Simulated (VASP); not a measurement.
# ZnO (P6_3mc) in VASP: a series of runs

ZnO is run at these levels: PBE, revPBE+D4, PBEsol+D3(BJ); tasks: single point.

Everything below comes from runs of VASP 6.6.1. Logs are shortened: lines on timing, memory, paths and dates and some standing lists are left out, and cuts for length are marked.

## Step 1: The cell of the first run

Symmetry: P6_3mc, No. 186, hexagonal system. Conventional cell: a = 3.249 Å, b = 3.249 Å, c = 5.206 Å, α = 90.00°, β = 90.00°, γ = 120.00°. Zn (site symmetry 3m) has 4 O at 1.97 to 1.98 Å within 2.6 Å. O (site symmetry 3m) has 4 Zn at 1.97 to 1.98 Å within 2.6 Å.

## Step 2: Single point, PBE

INCAR

```
ALGO = Normal
EDIFF = 1E-6
ENCUT = 1340
GGA = PE
GGA_COMPAT = False
ISIF = 2
ISMEAR = 0
LASPH = True
LCHARG = False
LREAL = False
LWAVE = False
NBANDS = 26
NELM = 120
PREC = Accurate
SIGMA = 0.024
```

KPOINTS

```
k-points
0
Gamma
  9 9 5
```

POSCAR

```
ZnO
1.0
    3.2493080000      0.0000000000      0.0000000000
   -1.6246540000      2.8139832727      0.0000000000
    0.0000000000      0.0000000000      5.2057090000
Zn O
2 2
Direct
    0.6666666667      0.3333333333      0.0000000000
    0.3333333333      0.6666666667      0.5000000000
    0.3333333333      0.6666666667      0.8790100000
    0.6666666667      0.3333333333      0.3790100000
```

Potentials or basis: VASP PAW PBE potentials, release 64 (Zn, O_h).

Run with:

```bash
$ cat potpaw_PBE.64/Zn/POTCAR potpaw_PBE.64/O_h/POTCAR > POTCAR
$ mpirun -np 1 vasp_std > vasp.out
```

OUTCAR:

```text
EDIFF = 1E-6
   ENCUT = 1340
   GGA = PE
   ISIF = 2
   ISMEAR = 0
   LASPH = True
   LREAL = False
   NELM = 120
   PREC = Accurate

 ion  position               nearest neighbor table
   1  0.667  0.333  0.000-   4 1.97   3 1.98   3 1.98   3 1.98
   2  0.333  0.667  0.500-   3 1.97   4 1.98   4 1.98   4 1.98
   3  0.333  0.667  0.879-   2 1.97   1 1.98   1 1.98   1 1.98
   4  0.667  0.333  0.379-   1 1.97   2 1.98   2 1.98   2 1.98

  LATTYP: Found a hexagonal cell.
 ALAT       =     3.2493080000
 C/A-ratio  =     1.6020977390

  Lattice vectors:

 A1 = (   3.2493080000,   0.0000000000,   0.0000000000)
 A2 = (  -1.6246540000,   2.8139832727,   0.0000000000)
 A3 = (   0.0000000000,   0.0000000000,   5.2057090000)

Analysis of symmetry for initial positions (statically):
=====================================================================
 Subroutine PRICEL returns:
 Original cell was already a primitive cell.

 Routine SETGRP: Setting up the symmetry group for a
 hexagonal supercell.

 Subroutine GETGRP returns: Found 12 space group operations
 (whereof  6 operations were pure point group operations)
 out of a pool of 24 trial point group operations.

The static configuration has the point symmetry C_3v.
 The point group associated with its full space group is C_6v.

Analysis of symmetry for dynamics (positions and initial velocities):
=====================================================================
 Subroutine PRICEL returns:
 Original cell was already a primitive cell.

 Routine SETGRP: Setting up the symmetry group for a
 hexagonal supercell.

 Subroutine GETGRP returns: Found 12 space group operations
 (whereof  6 operations were pure point group operations)
 out of a pool of 24 trial point group operations.

The dynamic configuration has the point symmetry C_3v.
 The point group associated with its full space group is C_6v.

 Subroutine INISYM returns: Found 12 space group operations
 (whereof  6 operations are pure point group operations),
 and found     1 'primitive' translations

----------------------------------------------------------------------------------------

                                     Primitive cell

  volume of cell :      47.5984

  direct lattice vectors                    reciprocal lattice vectors
     3.249308000  0.000000000  0.000000000     0.307757836  0.177684070  0.000000000
    -1.624654000  2.813983273  0.000000000     0.000000000  0.355368139  0.000000000
     0.000000000  0.000000000  5.205709000     0.000000000  0.000000000  0.192096792

  length of vectors
     3.249308000  3.249308000  5.205709000     0.355368139  0.355368139  0.192096792

  position of ions in fractional coordinates (direct lattice)
     0.666666667  0.333333333  0.000000000
     0.333333333  0.666666667  0.500000000
     0.333333333  0.666666667  0.879010000
     0.666666667  0.333333333  0.379010000

  ion indices of the primitive-cell ions
   primitive index   ion index
                 1           1
                 2           2
                 3           3
                 4           4

----------------------------------------------------------------------------------------

 KPOINTS: k-points

Automatic generation of k-mesh.
 Grid dimensions read from file:
 generate k-points for:    9    9    5

 Generating k-lattice:

  Cartesian coordinates                     Fractional coordinates (reciprocal lattice)
     0.034195315  0.019742674  0.000000000     0.111111111  0.000000000  0.000000000
     0.000000000  0.039485349  0.000000000     0.000000000  0.111111111  0.000000000
     0.000000000  0.000000000  0.038419358     0.000000000  0.000000000  0.200000000

  Length of vectors
     0.039485349  0.039485349  0.038419358

  Shift w.r.t. Gamma in fractional coordinates (k-lattice)
     0.000000000  0.000000000  0.000000000

 Subroutine IBZKPT returns following result:
 ===========================================

 Found     36 irreducible k-points:

 Following reciprocal coordinates:
            Coordinates               Weight
  0.000000  0.000000  0.000000      1.000000
  0.111111  0.000000  0.000000      6.000000
  0.222222  0.000000  0.000000      6.000000
  0.333333  0.000000  0.000000      6.000000
  0.444444  0.000000  0.000000      6.000000
  0.111111  0.111111  0.000000      6.000000
[... 16 lines left out ...]
  0.333333  0.222222  0.200000     24.000000
  0.333333  0.333333  0.200000      4.000000
 [... further k-points ...]
   k-points           NKPTS =     36   k-points in BZ     NKDIM =     36   number of bands    NBANDS=     26
   number of dos      NEDOS =    301   number of ions     NIONS =      4
   total plane-waves  NPLWV = 102400
   dimension x,y,z NGX =    40 NGY =   40 NGZ =   64
   dimension x,y,z NGXF=    80 NGYF=   80 NGZF=  128
   ions per type =               2   2
   NGX,Y,Z   is equivalent  to a cutoff of  20.47, 20.47, 20.44 a.u.
   NGXF,Y,Z  is equivalent  to a cutoff of  40.93, 40.93, 40.88 a.u.
 SYSTEM =  unknown system
   PREC   = accura    normal or accurate (medium, high low for compatibility)
   ISTART =      0    job   : 0-new  1-cont  2-samecut
   ICHARG =      2    charge: 1-file 2-atom 10-const
   ISPIN  =      1    spin polarized calculation?
   LNONCOLLINEAR =      F non collinear calculations
   LSORBIT =      F    spin-orbit coupling
   LASPH  =      T    aspherical Exc in radial PAW
   ENCUT  = 1340.0 eV  98.49 Ry    9.92 a.u.   9.70  9.70 15.54*2*pi/ulx,y,z
   NELM   =    120;   NELMIN=  2; NELMDL= -5     # of ELM steps
   EDIFF  = 0.1E-05   stopping-criterion for ELM
   LREAL  =      F    real-space projection
   EDIFFG = 0.1E-04   stopping-criterion for IOM
   NSW    =      0    number of steps for IOM
   IBRION =     -1    ionic relax: 0-MD 1-quasi-New 2-CG
   NFREE  =      0    steps in history (QN), initial steepest desc. (CG)
   ISIF   =      2    stress and relaxation
   ISYM   =      2    0-nonsym 1-usesym 2-fastsym
   POTIM  = 0.5000    time-step for ionic-motion
   TEBEG  =    0.0;   TEEND  =   0.0 temperature during run
   PSTRESS=    0.0 pullay stress
   NELECT =      36.0000    total number of electrons
   NUPDOWN=      -1.0000    fix difference up-down
   EMIN   =  10.00;   EMAX   =-10.00  energy-range for DOS
   EFERMI =   0.00;   METHOD = LEGACY
   ISMEAR =     0;   SIGMA  =   0.02  broadening in eV -4-tet -1-fermi 0-gaus
   EFERMI_NEDOS =   21; number of points for ismear=-14 and -15
   IALGO  =     38    algorithm
   IMIX   =      4    mixing-type and parameters
     AMIX     =   0.40;   BMIX     =  1.00
     AMIX_MAG =   1.60;   BMIX_MAG =  1.00
  volume/ion in A,a.u.               =      11.90        80.30
  Fermi-wavevector in a.u.,A,eV,Ry     =   1.491574  2.818667 30.270160  2.224794
  Thomas-Fermi vector in A             =   2.604212
   LORBIT       =      0    0 simple, 1 ext, 2 COOP (PROOUT), +10 PAW based schemes
   GGA     = PE    functional components
   LHFCALC =     F    Hartree Fock is set to
   AEXX    =    0.0000 exact exchange contribution
   IVDW    =     0    specifies the selected vdW correction
   LEPSILON=     F    determine dielectric tensor
   LRPA    =     F    only Hartree local field effects (RPA)
 non-spin polarized calculation
 Gauss-broadening in eV      SIGMA  =   0.02
  energy-cutoff  :     1340.00
  volume of cell :       47.60
 maximum number of plane-waves:      5335
 NGX is ok and might be reduce to    40

 number of electron      36.0000001 magnetization

 Free energy of the ion-electron system (eV)
  ---------------------------------------------------
  ext. energy  EPLUGINS =         0.00000000
  ---------------------------------------------------
  free energy    TOTEN  =       -17.83716429 eV

  energy without entropy =      -17.83716429  energy(sigma->0) =      -17.83716429

 E-fermi :   1.6318     XC(G=0): -10.9144

 val. band max:        1.5214896741   @ k =   0.0000   0.0000   0.0000
 cond. band min:       2.3138217275   @ k =   0.0000   0.0000   0.0000
 fundamental gap:      0.7923320535
 Fermi energy:         1.6318036608

 k-point     1 :       0.0000    0.0000    0.0000
  band No.  band energies     occupation
      1     -16.5644      2.00000
      2     -15.8333      2.00000
      3      -4.1652      2.00000
      4      -4.1652      2.00000
      5      -4.1257      2.00000
      6      -4.1041      2.00000
[... 18 lines left out ...]
     25      15.6521      0.00000
     26      15.6521      0.00000

 k-point     2 :       0.1111    0.0000    0.0000
  band No.  band energies     occupation
      1     -16.4973      2.00000
      2     -15.8043      2.00000
      3      -4.2435      2.00000
      4      -4.1268      2.00000
      5      -4.0846      2.00000
      6      -4.0223      2.00000
[... 18 lines left out ...]
     25      15.7946      0.00000
     26      15.7979      0.00000

 k-point     3 :       0.2222    0.0000    0.0000
  band No.  band energies     occupation
      1     -16.3183      2.00000
      2     -15.7352      2.00000
      3      -4.3920      2.00000
      4      -4.0690      2.00000
      5      -4.0371      2.00000
      6      -3.9357      2.00000
[... 18 lines left out ...]
     25      15.0446      0.00000
     26      15.7676      0.00000

 k-point     4 :       0.3333    0.0000    0.0000
  band No.  band energies     occupation
      1     -16.0907      2.00000
      2     -15.6716      2.00000
      3      -4.4731      2.00000
      4      -4.1165      2.00000
      5      -3.9560      2.00000
      6      -3.7646      2.00000
[... 18 lines left out ...]
     25      14.9163      0.00000
     26      15.5946      0.00000

 k-point     5 :       0.4444    0.0000    0.0000
  band No.  band energies     occupation
      1     -15.9115      2.00000
      2     -15.6553      2.00000
      3      -4.4235      2.00000
      4      -4.1795      2.00000
      5      -3.9184      2.00000
      6      -3.5852      2.00000
[... 18 lines left out ...]
     25      14.7429      0.00000
     26      15.7147      0.00000

 k-point     6 :       0.1111    0.1111    0.0000
  band No.  band energies     occupation
      1     -16.3742      2.00000
      2     -15.7552      2.00000
      3      -4.3213      2.00000
      4      -4.1296      2.00000
      5      -4.0260      2.00000
      6      -3.9800      2.00000
[... 427 lines left out ...]
 k-point    21 :       0.4444    0.1111    0.2000
  band No.  band energies     occupation
      1     -15.8351      2.00000
      2     -15.6743      2.00000
      3      -4.4062      2.00000
      4      -4.2376      2.00000
      5      -3.9093      2.00000
      6      -3.6286      2.00000
[... 18 lines left out ...]
     25      14.4895      0.00000
     26      15.4788      0.00000

 k-point    22 :       0.2222    0.2222    0.2000
  band No.  band energies     occupation
      1     -15.9469      2.00000
      2     -15.6824      2.00000
      3      -4.3291      2.00000
      4      -4.2456      2.00000
      5      -3.8750      2.00000
      6      -3.8439      2.00000
[... 18 lines left out ...]
     25      13.5859      0.00000
     26      16.8231      0.00000

 k-point    23 :       0.3333    0.2222    0.2000
  band No.  band energies     occupation
      1     -15.8042      2.00000
      2     -15.6739      2.00000
      3      -4.2606      2.00000
      4      -4.0885      2.00000
      5      -3.9172      2.00000
      6      -3.7077      2.00000
[... 18 lines left out ...]
     25      14.3908      0.00000
     26      15.8701      0.00000

 k-point    24 :       0.3333    0.3333    0.2000
  band No.  band energies     occupation
      1     -15.7133      2.00000
      2     -15.7133      2.00000
      3      -4.1723      2.00000
      4      -3.9649      2.00000
      5      -3.9649      2.00000
      6      -3.5992      2.00000
[... 18 lines left out ...]
     25      15.0749      0.00000
     26      16.1102      0.00000

 [... further k-points ...]

------------------------ aborting loop because EDIFF is reached ----------------------------------------

  FORCE on cell =-STRESS in cart. coord.  units (eV):
  Direction    XX          YY          ZZ          XY          YZ          ZX
  --------------------------------------------------------------------------------------
  -------------------------------------------------------------------------------------
  Total        1.5578210      1.5578210      2.0754914      0.0000000      0.0000000      0.0000000
  in kB       52.4367596     52.4367596     69.8617154      0.0000000      0.0000000      0.0000000
  external PRESSURE =      58.2450782 kB  Pullay stress =       0.0000000 kB

 VOLUME and BASIS-vectors are now :
 -----------------------------------------------------------------------------
  energy-cutoff  :     1340.00
  volume of cell :       47.60
      direct lattice vectors                 reciprocal lattice vectors
     3.249308000  0.000000000  0.000000000     0.307757836  0.177684070  0.000000000
    -1.624654000  2.813983273  0.000000000     0.000000000  0.355368139  0.000000000
     0.000000000  0.000000000  5.205709000     0.000000000  0.000000000  0.192096792

 POSITION                                       TOTAL-FORCE (eV/Angst)
 -----------------------------------------------------------------------------------
      1.62465      0.93799      0.00000         0.000000      0.000000     -0.073507
     -0.00000      1.87599      2.60285         0.000000      0.000000     -0.073507
     -0.00000      1.87599      4.57587         0.000000     -0.000000      0.073507
      1.62465      0.93799      1.97302        -0.000000      0.000000      0.073507
 -----------------------------------------------------------------------------------
    total drift:                                0.000000     -0.000000     -0.000049

  FREE ENERGIE OF THE ION-ELECTRON SYSTEM (eV)
  ---------------------------------------------------
  free  energy   TOTEN  =       -17.8371642909 eV

  energy  without entropy=      -17.8371642909  energy(sigma->0) =      -17.83716429
```

It took 67 s on 1 thread of Intel Xeon 6975P-C (Granite Rapids), shared host; peak memory 0.39 GiB.

What came out:

* Free energy: -17.8372 eV
* Pressure: 5.8 GPa
* Largest force: 0.074 eV/Å
* Band gap on the k mesh: 0.79 eV

Forces in eV/Å, atoms in the order of the input:
```
Zn   0.000  0.000 -0.074
Zn   0.000  0.000 -0.074
O    0.000  0.000  0.074
O    0.000  0.000  0.074
```

Stress tensor (GPa, compression positive):
```
5.24 0.00 0.00
0.00 5.24 0.00
0.00 0.00 6.99
```

Levels at points of the mesh, in eV from the valence-band top:
| k point | band 16 | band 17 | band 18 | band 19 | band 20 | band 21 |
| --- | --- | --- | --- | --- | --- | --- |
| (0.00, 0.00, 0.00) | -0.07 | 0.00 | 0.00 | 0.79 | 5.21 | 8.26 |

Caveat: the cell stands under pressure; semilocal functionals underestimate gaps, and a narrow one can read as zero. Expect the measured gap to be larger: semilocal functionals such as PBE lack the derivative discontinuity.

(Part 1 of 2 ends here.)
